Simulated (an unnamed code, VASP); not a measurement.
# One calculation of Zr2Si3, two programs

File INCAR:

```
PREC = Accurate
ENCUT = 600
EDIFF = 1E-6
ISMEAR = 0
SIGMA = 0.1
LREAL = False
LASPH = True
NELM = 60
ALGO = Normal
ISIF = 3
LWAVE = False
LCHARG = False
GGA = PE
IBRION = 2
NSW = 90
EDIFFG = -0.04
```

The input KPOINTS:

```
regular mesh
0
Gamma
  4 4 4
```

Contents of POSCAR:

```
Zr2Si3
1.0
    3.8717642600      0.0000000000      0.0000000000
    0.0000000000      4.7630003800      0.0000000000
    0.0000000000      0.0000000000      5.7418993400
Zr Si
2 3
Direct
    0.5000000000      0.5000000000      0.5000000000
    0.5000000000      0.0000000000      0.5000000000
    0.0000000000      0.0000000000      0.5000000000
    0.5000000000      0.0000000000      0.0000000000
    0.0000000000      0.0000000000      0.0000000000
```

Input for the unnamed code:

```yaml
crystal:
  lattice:
    - [3.87176426, 0.0, 0.0]
    - [0.0, 4.76300038, 0.0]
    - [0.0, 0.0, 5.74189934]
  atoms:
    - { symbol: Zr, position: [0.5, 0.5, 0.5] }
    - { symbol: Zr, position: [0.5, 0.0, 0.5] }
    - { symbol: Si, position: [0.0, 0.0, 0.5] }
    - { symbol: Si, position: [0.5, 0.0, 0.0] }
    - { symbol: Si, position: [0.0, 0.0, 0.0] }
basis:
  ecutwfc: 420
kpoints:
  mp_grid: { grid: [4, 4, 4] }
hamiltonian:
  xc: pbe
scf:
  occupations: { method: gaussian, width: 0.1 }
  lower_state_search: "off"
output:
  forces: true
  stress: true
  eigenvalues: true
relax:
  adjacent_minimum: "off"
  f_tol: 0.04
  max_steps: 70
  cell: { stress_tol: 0.4 }
```

Change from the starting cell: species swapped into the Zr3Cd2 type (Pmmm, No. 47).

Alike in both runs: task relaxation of cell and atoms; functional PBE; k mesh 4 × 4 × 4; occupations gaussian, width 0.1 eV; no spin polarisation.

|  | VASP | unnamed code |
| --- | --- | --- |
| version | VASP 6.6.1 | unnamed code |
| potentials or method | VASP PAW PBE potentials, release 64 (Zr_sv, Si), cutoff 600 eV | scalar-relativistic, plane waves, PAW |
| valence electrons in the cell | 36 | 36 |

|  | VASP | unnamed code | unnamed code less VASP |
| --- | --- | --- | --- |
| gap on the k mesh at the Fermi level, each at its own relaxed structure (eV) | none | none | - |
| relaxed volume (Å³/atom) | 27.97 | 27.96 | -0.011 |
| relaxed length of the cell vector where the two differ most in proportion (Å) | 5.203 | 5.209 | +0.0064 |

A gap of «none» marks a metal or a gap that the smearing closes.

The k mesh is coarse, so the values compare programs but aren't converged. Noted on VASP's run: the volume moved by over 15 %.

How long it took:

- unnamed code: 113 s of wall time on 1 thread of an Intel Xeon at 2.5 GHz (Skylake/Cascade Lake), started by `dft run input.yaml --threads 1 --pin off --max-ram 2560MiB --backend cpu --events-out ev --progress --plain --runs-dir out`.

Each run was timed once on a host shared with other jobs, which can slow it. The unnamed code's time covers its whole relaxation, of 12 steps. The unnamed code was a development build. These times show the scale of the cost.
